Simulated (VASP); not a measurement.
# Fe (P6_3/mmc) in VASP: a series of runs

The runs below take Fe through single point, with PBEsol.

Everything below comes from runs of VASP 6.6.1. Logs are shortened: lines on timing, memory, paths and dates and some standing lists are left out, and cuts for length are marked.

### 1 The cell of the first run

The structure is hexagonal, space group P6_3/mmc (No. 194). Conventional cell: a = 2.378 Å, b = 2.378 Å, c = 3.767 Å, α = 90.00°, β = 90.00°, γ = 120.00°. Within 3.1 Å of Fe (site symmetry -6m2) lie 12 Fe at 2.33 to 2.38 Å.

This isn't the form of Fe at room conditions, which is bcc.

### 2 Single point, PBEsol (9.23 Å³/atom)

The input, INCAR:

```
ALGO     = Normal         # electronic algorithm
EDIFF    = 1E-6           # SCF threshold, eV
ENCUT    = 690            # plane-wave cutoff, eV
GGA      = PS             # functional
GGA_COMPAT= False        
ISIF     = 2              # what is computed and relaxed
ISMEAR   = 0              # smearing method
LASPH    = True           # aspherical terms in the spheres
LCHARG   = False          # write CHGCAR
LREAL    = False          # projectors in reciprocal space
LWAVE    = False          # write WAVECAR
NBANDS   = 23             # bands
NELM     = 120            # most SCF steps
PREC     = Accurate       # precision mode
SIGMA    = 0.1            # smearing width, eV
```

The input, KPOINTS:

```
k-points
0
Gamma
  18 18 12
```

The input, POSCAR:

```
Fe
1.0
    2.3780854516      0.0000000000      0.0000000000
   -1.1890427258      2.0594824135      0.0000000000
    0.0000000000      0.0000000000      3.7672074762
Fe
2
Direct
    0.3333333333      0.6666666667      0.2500000000
    0.6666666667      0.3333333333      0.7500000000
```

Potentials or basis: VASP PAW PBE potentials, release 64 (Fe_sv).

On the command line:

```bash
$ cat potpaw_PBE.64/Fe_sv/POTCAR > POTCAR
$ mpirun -np 1 vasp_std > vasp.out
```

OUTCAR:

```text
EDIFF = 1E-6
   ENCUT = 690
   GGA = PS
   ISIF = 2
   ISMEAR = 0
   LASPH = True
   LREAL = False
   NELM = 120
   PREC = Accurate

 ion  position               nearest neighbor table
   1  0.333  0.667  0.250-   2 2.33   2 2.33   2 2.33   2 2.33   2 2.33   2 2.33
   2  0.667  0.333  0.750-   1 2.33   1 2.33   1 2.33   1 2.33   1 2.33   1 2.33

  LATTYP: Found a hexagonal cell.
 ALAT       =     2.3780854516
 C/A-ratio  =     1.5841346129

  Lattice vectors:

 A1 = (   2.3780854516,   0.0000000000,   0.0000000000)
 A2 = (  -1.1890427258,   2.0594824135,   0.0000000000)
 A3 = (   0.0000000000,   0.0000000000,   3.7672074762)

Analysis of symmetry for initial positions (statically):
=====================================================================
 Subroutine PRICEL returns:
 Original cell was already a primitive cell.

 Routine SETGRP: Setting up the symmetry group for a
 hexagonal supercell.

 Subroutine GETGRP returns: Found 24 space group operations
 (whereof 12 operations were pure point group operations)
 out of a pool of 24 trial point group operations.

The static configuration has the point symmetry D_3d.
 The point group associated with its full space group is D_6h.

Analysis of symmetry for dynamics (positions and initial velocities):
=====================================================================
 Subroutine PRICEL returns:
 Original cell was already a primitive cell.

 Routine SETGRP: Setting up the symmetry group for a
 hexagonal supercell.

 Subroutine GETGRP returns: Found 24 space group operations
 (whereof 12 operations were pure point group operations)
 out of a pool of 24 trial point group operations.

The dynamic configuration has the point symmetry D_3d.
 The point group associated with its full space group is D_6h.

 Subroutine INISYM returns: Found 24 space group operations
 (whereof 12 operations are pure point group operations),
 and found     1 'primitive' translations

----------------------------------------------------------------------------------------

                                     Primitive cell

  volume of cell :      18.4504

  direct lattice vectors                    reciprocal lattice vectors
     2.378085452  0.000000000  0.000000000     0.420506336  0.242779446  0.000000000
    -1.189042726  2.059482414  0.000000000     0.000000000  0.485558893  0.000000000
     0.000000000  0.000000000  3.767207476     0.000000000  0.000000000  0.265448613

  length of vectors
     2.378085452  2.378085452  3.767207476     0.485558893  0.485558893  0.265448613

  position of ions in fractional coordinates (direct lattice)
     0.333333333  0.666666667  0.250000000
     0.666666667  0.333333333  0.750000000

  ion indices of the primitive-cell ions
   primitive index   ion index
                 1           1
                 2           2

----------------------------------------------------------------------------------------

 KPOINTS: k-points

Automatic generation of k-mesh.
 Grid dimensions read from file:
 generate k-points for:   18   18   12

 Generating k-lattice:

  Cartesian coordinates                     Fractional coordinates (reciprocal lattice)
     0.023361463  0.013487747  0.000000000     0.055555556 -0.000000000  0.000000000
     0.000000000  0.026975494  0.000000000     0.000000000  0.055555556  0.000000000
     0.000000000  0.000000000  0.022120718     0.000000000  0.000000000  0.083333333

  Length of vectors
     0.026975494  0.026975494  0.022120718

  Shift w.r.t. Gamma in fractional coordinates (k-lattice)
     0.000000000  0.000000000  0.000000000

 Subroutine IBZKPT returns following result:
 ===========================================

 Found    259 irreducible k-points:

 Following reciprocal coordinates:
            Coordinates               Weight
  0.000000  0.000000  0.000000      1.000000
  0.055556  0.000000  0.000000      6.000000
  0.111111  0.000000  0.000000      6.000000
  0.166667  0.000000  0.000000      6.000000
  0.222222  0.000000  0.000000      6.000000
  0.277778 -0.000000  0.000000      6.000000
[... 16 lines left out ...]
  0.333333  0.111111  0.000000     12.000000
  0.388889  0.111111  0.000000     12.000000
 [... further k-points ...]
   k-points           NKPTS =    259   k-points in BZ     NKDIM =    259   number of bands    NBANDS=     23
   number of dos      NEDOS =    301   number of ions     NIONS =      2
   total plane-waves  NPLWV =  12800
   dimension x,y,z NGX =    20 NGY =   20 NGZ =   32
   dimension x,y,z NGXF=    40 NGYF=   40 NGZF=   64
   ions per type =               2
   NGX,Y,Z   is equivalent  to a cutoff of  13.98, 13.98, 14.12 a.u.
   NGXF,Y,Z  is equivalent  to a cutoff of  27.96, 27.96, 28.24 a.u.
 SYSTEM =  unknown system
   PREC   = accura    normal or accurate (medium, high low for compatibility)
   ISTART =      0    job   : 0-new  1-cont  2-samecut
   ICHARG =      2    charge: 1-file 2-atom 10-const
   ISPIN  =      1    spin polarized calculation?
   LNONCOLLINEAR =      F non collinear calculations
   LSORBIT =      F    spin-orbit coupling
   LASPH  =      T    aspherical Exc in radial PAW
   ENCUT  =  690.0 eV  50.71 Ry    7.12 a.u.   5.09  5.09  8.07*2*pi/ulx,y,z
   NELM   =    120;   NELMIN=  2; NELMDL= -5     # of ELM steps
   EDIFF  = 0.1E-05   stopping-criterion for ELM
   LREAL  =      F    real-space projection
[... 7 lines left out ...]
   TEBEG  =    0.0;   TEEND  =   0.0 temperature during run
   PSTRESS=    0.0 pullay stress
   NELECT =      32.0000    total number of electrons
   NUPDOWN=      -1.0000    fix difference up-down
   EMIN   =  10.00;   EMAX   =-10.00  energy-range for DOS
   EFERMI =   0.00;   METHOD = LEGACY
   ISMEAR =     0;   SIGMA  =   0.10  broadening in eV -4-tet -1-fermi 0-gaus
   EFERMI_NEDOS =   21; number of points for ismear=-14 and -15
   IALGO  =     38    algorithm
   IMIX   =      4    mixing-type and parameters
     AMIX     =   0.40;   BMIX     =  1.00
     AMIX_MAG =   1.60;   BMIX_MAG =  1.00
  volume/ion in A,a.u.               =       9.23        62.25
  Fermi-wavevector in a.u.,A,eV,Ry     =   1.966934  3.716966 52.638621  3.868830
  Thomas-Fermi vector in A             =   2.990534
   LORBIT       =      0    0 simple, 1 ext, 2 COOP (PROOUT), +10 PAW based schemes
   GGA     = PS    functional components
   LHFCALC =     F    Hartree Fock is set to
   AEXX    =    0.0000 exact exchange contribution
   IVDW    =     0    specifies the selected vdW correction
   LEPSILON=     F    determine dielectric tensor
   LRPA    =     F    only Hartree local field effects (RPA)
 non-spin polarized calculation
 Gauss-broadening in eV      SIGMA  =   0.10
  energy-cutoff  :      690.00
  volume of cell :       18.45
 maximum number of plane-waves:       780
   NGX = 11   NGY = 11   NGZ = 17

 number of electron      32.0000015 magnetization

 Free energy of the ion-electron system (eV)
  ---------------------------------------------------
  ext. energy  EPLUGINS =         0.00000000
  ---------------------------------------------------
  free energy    TOTEN  =       -18.05999190 eV

  energy without entropy =      -18.04845361  energy(sigma->0) =      -18.05422275

 E-fermi :  15.6238     XC(G=0): -15.2933

 val. band max:       15.6150414581   @ k =   0.1111   0.0556   0.3333
 cond. band min:      15.6242007367   @ k =   0.4444   0.1111   0.4167
 fundamental gap:      0.0091592785
 Fermi energy:        15.6238319342

 k-point     1 :       0.0000    0.0000    0.0000
  band No.  band energies     occupation
      1     -71.5144      2.00000
      2     -71.3104      2.00000
      3     -38.0934      2.00000
      4     -37.3294      2.00000
      5     -37.3294      2.00000
      6     -37.1977      2.00000
[... 15 lines left out ...]
     22      37.7623      0.00000
     23      41.6323      0.00000

 k-point     2 :       0.0556    0.0000    0.0000
  band No.  band energies     occupation
      1     -71.5098      2.00000
      2     -71.3086      2.00000
      3     -38.0848      2.00000
      4     -37.3472      2.00000
      5     -37.3354      2.00000
      6     -37.2162      2.00000
[... 15 lines left out ...]
     22      37.4775      0.00000
     23      40.6939      0.00000

 k-point     3 :       0.1111    0.0000    0.0000
  band No.  band energies     occupation
      1     -71.4965      2.00000
      2     -71.3035      2.00000
      3     -38.0590      2.00000
      4     -37.3989      2.00000
      5     -37.3526      2.00000
      6     -37.2694      2.00000
[... 15 lines left out ...]
     22      36.2828      0.00000
     23      39.4261      0.00000

 k-point     4 :       0.1667    0.0000    0.0000
  band No.  band energies     occupation
      1     -71.4758      2.00000
      2     -71.2960      2.00000
      3     -38.0180      2.00000
      4     -37.4784      2.00000
      5     -37.3780      2.00000
      6     -37.3497      2.00000
[... 15 lines left out ...]
     22      34.1930      0.00000
     23      38.3336      0.00000

 k-point     5 :       0.2222    0.0000    0.0000
  band No.  band energies     occupation
      1     -71.4496      2.00000
      2     -71.2875      2.00000
      3     -37.9643      2.00000
      4     -37.5769      2.00000
      5     -37.4463      2.00000
      6     -37.4084      2.00000
[... 434 lines left out ...]
 k-point    22 :       0.2778    0.1111    0.0000
  band No.  band energies     occupation
      1     -71.3830      2.00000
      2     -71.2727      2.00000
      3     -37.8158      2.00000
      4     -37.7706      2.00000
      5     -37.6626      2.00000
      6     -37.4815      2.00000
[... 15 lines left out ...]
     22      28.1684      0.00000
     23      31.4829      0.00000

 k-point    23 :       0.3333    0.1111    0.0000
  band No.  band energies     occupation
      1     -71.3578      2.00000
      2     -71.2711      2.00000
      3     -37.8466      2.00000
      4     -37.7522      2.00000
      5     -37.7135      2.00000
      6     -37.5188      2.00000
[... 15 lines left out ...]
     22      27.9422      0.00000
     23      30.6739      0.00000

 k-point    24 :       0.3889    0.1111    0.0000
  band No.  band energies     occupation
      1     -71.3391      2.00000
      2     -71.2723      2.00000
      3     -37.8963      2.00000
      4     -37.7467      2.00000
      5     -37.7010      2.00000
      6     -37.5428      2.00000
[... 15 lines left out ...]
     22      28.4492      0.00000
     23      30.0817      0.00000

 [... further k-points ...]

------------------------ aborting loop because EDIFF is reached ----------------------------------------

  FORCE on cell =-STRESS in cart. coord.  units (eV):
  Direction    XX          YY          ZZ          XY          YZ          ZX
  --------------------------------------------------------------------------------------
  -------------------------------------------------------------------------------------
  Total        2.4107890      2.4107890      2.4011833     -0.0000000      0.0000000      0.0000000
  in kB      209.3460147    209.3460148    208.5118829     -0.0000000      0.0000000      0.0000000
  external PRESSURE =     209.0679708 kB  Pullay stress =       0.0000000 kB

 VOLUME and BASIS-vectors are now :
 -----------------------------------------------------------------------------
  energy-cutoff  :      690.00
  volume of cell :       18.45
      direct lattice vectors                 reciprocal lattice vectors
     2.378085452  0.000000000  0.000000000     0.420506336  0.242779446  0.000000000
    -1.189042726  2.059482414  0.000000000     0.000000000  0.485558893  0.000000000
     0.000000000  0.000000000  3.767207476     0.000000000  0.000000000  0.265448613

 POSITION                                       TOTAL-FORCE (eV/Angst)
 -----------------------------------------------------------------------------------
     -0.00000      1.37299      0.94180        -0.000000     -0.000000      0.000000
      1.18904      0.68649      2.82541         0.000000      0.000000      0.000000
 -----------------------------------------------------------------------------------
    total drift:                                0.000000     -0.000000      0.000000

  FREE ENERGIE OF THE ION-ELECTRON SYSTEM (eV)
  ---------------------------------------------------
  free  energy   TOTEN  =       -18.0599919014 eV

  energy  without entropy=      -18.0484536060  energy(sigma->0) =      -18.05422275
```

Wall time 80 s (1 thread of Intel Xeon Platinum 8488C (Sapphire Rapids), shared host); peak memory 0.24 GiB.

Results:

```
Free energy            : -18.0600 eV
Pressure               : 20.9 GPa
Band gap on the k mesh : zero (bands 16 and 17 overlap by 2.23 eV)
```

Caveat: the cell stands under pressure; the PAW data sets were made with another functional, which shifts forces and pressure a little; the run has no spin polarisation. Spin polarisation is off, so any magnetic state and its effect on volume and gap are missing.

### 3 Single point, PBEsol (8.93 Å³/atom)

This run uses another cell than the first one, of 8.93 Å³/atom.

The input, INCAR:

```
SYSTEM = Fe
PREC = Accurate
ENCUT = 690
EDIFF = 1E-6
ISMEAR = 0
SIGMA = 0.1
LREAL = .False.
LASPH = .True.
NELM = 120
ALGO = Normal
ISIF = 2
LWAVE = .False.
LCHARG = .False.
GGA = PS
NBANDS = 23
GGA_COMPAT = .False.
```

The input, KPOINTS:

```
Automatic mesh
0
Gamma
  18 18 12
  0 0 0
```

The input, POSCAR:

```
Fe
1.0
    2.3519155699      0.0000000000      0.0000000000
   -1.1759577850      2.0368186311      0.0000000000
    0.0000000000      0.0000000000      3.7285891869
Fe
2
Direct
    0.3333333333      0.6666666667      0.2500000000
    0.6666666667      0.3333333333      0.7500000000
```

Potentials or basis: VASP PAW PBE potentials, release 64 (Fe_sv).

On the command line:

```bash
$ cat potpaw_PBE.64/Fe_sv/POTCAR > POTCAR
$ mpirun -np 1 vasp_std > vasp.out
```

Run time: 65 s. Hardware: 1 thread of Intel Xeon Platinum 8488C (Sapphire Rapids), shared host; peak memory 0.23 GiB.

It converged, with:

* Free energy: -17.9532 eV
* Pressure: 35.6 GPa
* Band gap on the k mesh: zero (bands 16 and 17 overlap by 2.34 eV)

Levels at points of the mesh, in eV from the Fermi level:
```
           k point  band 13  band 14  band 15  band 16  band 17  band 18  band 19  band 20
(0.00, 0.00, 0.00)    -1.87    -1.44    -1.44    -1.00    -1.00     0.48     0.89     0.89
(0.50, 0.00, 0.00)    -2.36    -1.84    -1.29     1.04     1.32     1.35     3.18     5.65
(0.00, 0.00, 0.50)    -2.14    -2.14    -2.14    -2.14     0.42     0.42     0.42     0.42
(0.50, 0.00, 0.50)    -0.77    -0.77     0.12     0.12     1.21     1.21     2.83     2.83
```

Caveat: the cell stands under pressure; the PAW data sets were made with another functional, which shifts forces and pressure a little; the run has no spin polarisation. Spin polarisation is off, so any magnetic state and its effect on volume and gap are missing.
